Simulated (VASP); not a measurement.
A run of VASP 6.6.1 is set up as follows.

File INCAR:

```
SYSTEM = CaO
PREC     = Accurate       ! precision mode
ENCUT    = 520            ! plane-wave cutoff, eV
EDIFF    = 1E-6           ! SCF threshold, eV
ISMEAR   = 0              ! smearing method
SIGMA    = 0.05           ! smearing width, eV
LREAL    = .False.        ! projectors in reciprocal space
LASPH    = .True.         ! aspherical terms in the spheres
NELM     = 100            ! most SCF steps
ALGO     = Normal         ! electronic algorithm
ISIF     = 2              ! what is computed and relaxed
LWAVE    = .False.        ! write WAVECAR
LCHARG   = .False.        ! write CHGCAR
GGA      = PE             ! functional
NBANDS   = 24             ! bands
```

File KPOINTS:

```
Automatic mesh
0
Gamma
  9 9 6
  0 0 0
```

POSCAR

```
CaO
1.0
    3.8722165498      0.0000000000      0.0000000000
   -1.9361082749      3.3534379011      0.0000000000
    0.0000000000      0.0000000000      4.8566126101
Ca O
2 2
Direct
    0.3333333333      0.6666666667      0.7500000000
    0.6666666667      0.3333333333      0.2500000000
    0.3333333333      0.6666666667      0.2500000000
    0.6666666667      0.3333333333      0.7500000000
```

Potentials or basis: VASP PAW PBE potentials, release 64 (Ca_sv, O).

Command:

```bash
$ cat potpaw_PBE.64/Ca_sv/POTCAR potpaw_PBE.64/O/POTCAR > POTCAR
$ mpirun -np 1 vasp_std > vasp.out
```

(1) Predict the band gap on the k mesh.

(2) What does it give for the pressure?

## Answers

(1) 3.45 eV.

(2) 6.2 GPa.

Caveat: the cell differs from its parent crystal (strain -0.030 along x and y, +0.015 along z); the stress differs along the axes, from 2 to 8 GPa.

Time and hardware: the PBE single point behind this (4 atoms in its input) took 33 s of wall time on one MPI rank of Intel Xeon 6975P-C (Granite Rapids). The host was shared, so the time is rough.
